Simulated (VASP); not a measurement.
A run of VASP 6.6.1 is set up as follows.

The input INCAR:

```
PREC = Accurate
ENCUT = 520
EDIFF = 1E-6
ISMEAR = 0
SIGMA = 0.1
LREAL = F
LASPH = T
NELM = 100
ALGO = Fast
ISIF = 2
LWAVE = F
LCHARG = T
GGA = PS
LELF = T
LVHAR = T
NBANDS = 13
```

The input KPOINTS:

```
regular mesh
0
Gamma
  16 16 16
```

Contents of POSCAR:

```
Sn
1.0
   -1.7519687893      1.7521611248      2.1503530699
    1.7519687893     -1.7521611248      2.1503530699
    1.7519687893      1.7521611248     -2.1503530699
Sn
1
Direct
    0.0000000000      0.0000000000      0.0000000000
```

Potentials or basis: VASP PAW PBE potentials, release 64 (Sn_d).

Run with:

```console
$ cat potpaw_PBE.64/Sn_d/POTCAR > POTCAR
$ mpirun -np 1 vasp_std > vasp.out
```

**Question.** Predict the band gap on the k mesh.

**Answer.** Zero (bands 7 and 8 overlap by 10.15 eV).

**Question.** Predict the pressure.

**Answer.** 0.0 GPa.

Caveat: the PAW data sets were made with another functional, which shifts forces and pressure a little; spin-orbit coupling is left out, which moves the levels of the heavy elements.

Cost: the PBEsol single point behind this took 1.7 min of wall time on one MPI rank of Intel Xeon Platinum 8259CL (Skylake/Cascade Lake). The host was shared, so the time is rough.
